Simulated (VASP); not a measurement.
# Zn in VASP: density of states with PBE

Aim: the density of states of Zn with PBE.

All numbers are computed with VASP 6.6.1; they aren't measurements. Logs are shortened: lines on timing, memory, paths and dates and some standing lists are left out, and cuts for length are marked.

## 1. The cell of the first run

The cell holds a slab with vacuum, 1 atom: a = 2.555 Å, b = 2.555 Å, c = 16.000 Å, α = 90.00°, β = 90.00°, γ = 120.00°.

## 2. Density of states, PBE

Input file POSCAR:

```
Zn
1.0
    2.5548326684      0.0000000000      0.0000000000
   -1.2774163342      2.2125499932      0.0000000000
    0.0000000000      0.0000000000     16.0000000000
Zn
1
Direct
    0.0000000000      0.0000000000      0.5000000000
```

Input file INCAR.step1:

```
SYSTEM = Zn
ALGO = Normal ; DIPOL = 0.5 0.5 0.500
EDIFF = 1E-6 ; ENCUT = 520
GGA = PE ; IDIPOL = 3
ISIF = 2 ; ISMEAR = -1
LASPH = .TRUE. ; LCHARG = .TRUE.
LDIPOL = .TRUE. ; LREAL = .FALSE.
LWAVE = .FALSE. ; NBANDS = 12
NELM = 80 ; PREC = Accurate
SIGMA = 0.03
```

Input file KPOINTS.step1:

```
k-points
0
G
  15 15 1
  0 0 0
```

Input file INCAR.step2:

```
SYSTEM = Zn
ALGO = Normal ; DIPOL = 0.5 0.5 0.500
EDIFF = 1E-6 ; ENCUT = 520
GGA = PE ; ICHARG = 11
IDIPOL = 3 ; ISIF = 2
ISMEAR = -5 ; LASPH = .TRUE.
LCHARG = .FALSE. ; LDIPOL = .TRUE.
LORBIT = 11 ; LREAL = .FALSE.
LWAVE = .FALSE. ; NEDOS = 1001
NELM = 80 ; PREC = Accurate
SIGMA = 0.03
```

Input file KPOINTS.step2:

```
k-points
0
G
  23 23 1
  0 0 0
```

Potentials or basis: VASP PAW PBE potentials, release 64 (Zn).

The run is started by

```bash
cat potpaw_PBE.64/Zn/POTCAR > POTCAR
cp INCAR.step1 INCAR
cp KPOINTS.step1 KPOINTS
mpirun -np 1 vasp_std > vasp.out
cp INCAR.step2 INCAR
cp KPOINTS.step2 KPOINTS
mpirun -np 1 vasp_std > vasp.out
```

OUTCAR:

```text
SYSTEM = Zn
   EDIFF = 1E-6
   ENCUT = 520
   GGA = PE
   ICHARG = 11
   ISIF = 2
   ISMEAR = -5
   LASPH = .TRUE.
   LORBIT = 11
   LREAL = .FALSE.
   NELM = 80
   PREC = Accurate

 ion  position               nearest neighbor table
   1  0.000  0.000  0.500-

  LATTYP: Found a hexagonal cell.
 ALAT       =     2.5548326684
 C/A-ratio  =     6.2626410715

  Lattice vectors:

 A1 = (   2.5548326684,   0.0000000000,   0.0000000000)
 A2 = (  -1.2774163342,   2.2125499932,   0.0000000000)
 A3 = (   0.0000000000,   0.0000000000,  16.0000000000)

Analysis of symmetry for initial positions (statically):
=====================================================================
 Subroutine PRICEL returns:
 Original cell was already a primitive cell.

 Routine SETGRP: Setting up the symmetry group for a
 hexagonal supercell.

 Subroutine GETGRP returns: Found 24 space group operations
 (whereof 24 operations were pure point group operations)
 out of a pool of 24 trial point group operations.

The static configuration has the point symmetry D_6h.

Analysis of symmetry for dynamics (positions and initial velocities):
=====================================================================
 Subroutine PRICEL returns:
 Original cell was already a primitive cell.

 Routine SETGRP: Setting up the symmetry group for a
 hexagonal supercell.

 Subroutine GETGRP returns: Found 24 space group operations
 (whereof 24 operations were pure point group operations)
 out of a pool of 24 trial point group operations.

The dynamic configuration has the point symmetry D_6h.

 Subroutine INISYM returns: Found 24 space group operations
 (whereof 24 operations are pure point group operations),
 and found     1 'primitive' translations

----------------------------------------------------------------------------------------

                                     Primitive cell

  volume of cell :      90.4431

  direct lattice vectors                    reciprocal lattice vectors
     2.554832668  0.000000000  0.000000000     0.391415067  0.225983594  0.000000000
    -1.277416334  2.212549993  0.000000000     0.000000000  0.451967189  0.000000000
     0.000000000  0.000000000 16.000000000     0.000000000  0.000000000  0.062500000

  length of vectors
[... 93 lines left out ...]
   NELECT =      12.0000    total number of electrons
   NUPDOWN=      -1.0000    fix difference up-down
   EMIN   =  10.00;   EMAX   =-10.00  energy-range for DOS
   EFERMI =   0.00;   METHOD = LEGACY
   ISMEAR =    -5;   SIGMA  =   0.03  broadening in eV -4-tet -1-fermi 0-gaus
   EFERMI_NEDOS =   21; number of points for ismear=-14 and -15
   IALGO  =     38    algorithm
   IMIX   =      4    mixing-type and parameters
     AMIX     =   0.40;   BMIX     =  1.00
     AMIX_MAG =   1.60;   BMIX_MAG =  1.00
  volume/ion in A,a.u.               =      90.44       610.34
  Fermi-wavevector in a.u.,A,eV,Ry     =   0.834981  1.577886  9.485896  0.697194
  Thomas-Fermi vector in A             =   1.948463
   LORBIT       =     11    0 simple, 1 ext, 2 COOP (PROOUT), +10 PAW based schemes
   GGA     = PE    functional components
   LHFCALC =     F    Hartree Fock is set to
   AEXX    =    0.0000 exact exchange contribution
   IVDW    =     0    specifies the selected vdW correction
   LEPSILON=     F    determine dielectric tensor
   LRPA    =     F    only Hartree local field effects (RPA)
 non-spin polarized calculation
 Fermi weights with tetrahedron method with Bloechl corrections
  energy-cutoff  :      520.00
  volume of cell :       90.44
 maximum number of plane-waves:      2454
 NGX is ok and might be reduce to    20

 number of electron      12.0000029 magnetization

 dipolmoment           0.000000      0.000000      0.000000 electrons x Angstroem

 Free energy of the ion-electron system (eV)
  ---------------------------------------------------
  ext. energy  EPLUGINS =         0.00000000
  ---------------------------------------------------
  free energy    TOTEN  =        -0.81066890 eV

  energy without entropy =       -0.81066890  energy(sigma->0) =       -0.81066890

 E-fermi :  -2.7852     XC(G=0):  -2.9271

 val. band max:       -2.7922438690   @ k =   0.4348   0.1304   0.0000
 cond. band min:      -2.7450662940   @ k =   0.1739  -0.0000   0.0000
 fundamental gap:      0.0471775750
 Fermi energy:        -2.7851644412

 k-point     1 :       0.0000    0.0000    0.0000
  band No.  band energies     occupation
      1     -11.6174      2.00000
      2     -10.1370      2.00000
      3     -10.1370      2.00000
      4      -9.5988      2.00000
      5      -9.5988      2.00000
      6      -9.5280      2.00000
      7      -3.8635      2.00000
      8       0.3743      0.00000
      9       1.2431      0.00000
     10       1.6441      0.00000
[... 287 lines left out ...]
 k-point    24 :       0.0870    0.0870    0.0000
  band No.  band energies     occupation
      1     -11.0934      2.00000
      2     -10.2357      2.00000
      3      -9.9494      2.00000
      4      -9.8113      2.00000
      5      -9.6332      2.00000
      6      -9.2320      2.00000
      7      -3.0157      1.92477
      8       1.0538      0.00000
      9       1.9519      0.00000
     10       2.3298      0.00000

 [... further k-points ...]

------------------------ aborting loop because EDIFF is reached ----------------------------------------

 vacuum level on the upper side and lower side of the slab       (xc-potential included)        -0.076        -0.076

  FORCE on cell =-STRESS in cart. coord.  units (eV):
  Direction    XX          YY          ZZ          XY          YZ          ZX
  --------------------------------------------------------------------------------------
  -------------------------------------------------------------------------------------
  Total       -0.4202749     -0.4202749     -0.9158034      0.0000000      0.0000000      0.0000000
  in kB       -7.4450657     -7.4450657    -16.2232289      0.0000000      0.0000000      0.0000000
  external PRESSURE =     -10.3711201 kB  Pullay stress =       0.0000000 kB

 VOLUME and BASIS-vectors are now :
 -----------------------------------------------------------------------------
  energy-cutoff  :      520.00
  volume of cell :       90.44
      direct lattice vectors                 reciprocal lattice vectors
     2.554832668  0.000000000  0.000000000     0.391415067  0.225983594  0.000000000
    -1.277416334  2.212549993  0.000000000     0.000000000  0.451967189  0.000000000
     0.000000000  0.000000000 16.000000000     0.000000000  0.000000000  0.062500000

 POSITION                                       TOTAL-FORCE (eV/Angst)
 -----------------------------------------------------------------------------------
      0.00000      0.00000      8.00000         0.000000      0.000000      0.000000
 -----------------------------------------------------------------------------------
    total drift:                               -0.000000     -0.000000      0.000000

  FREE ENERGIE OF THE ION-ELECTRON SYSTEM (eV)
  ---------------------------------------------------
  free  energy   TOTEN  =        -0.8106689045 eV

  energy  without entropy=       -0.8106689045  energy(sigma->0) =       -0.81066890

 vacuum level on the upper side and lower side of the slab         1.107         1.107

 total charge

# of ion       s       p       d       tot
------------------------------------------
    1        0.634   0.435   9.706  10.774
```

Run time: 73 s. Hardware: 1 thread of AMD EPYC 7R13 (Zen 3), shared host; peak memory 0.18 GiB.

Results:

| Property | Result |
| --- | --- |
| Valence electrons inside the program's atomic spheres | Zn 10.77 |

Levels at points of the mesh, in eV from the Fermi level:
| k point | band 2 | band 3 | band 4 | band 5 | band 6 | band 7 | band 8 | band 9 | band 10 |
| --- | --- | --- | --- | --- | --- | --- | --- | --- | --- |
| (0.00, 0.00, 0.00) | -7.35 | -7.35 | -6.81 | -6.81 | -6.74 | -1.08 | 3.16 | 4.03 | 4.43 |

Caveat: tetrahedron occupations give inexact forces and stress in metals.
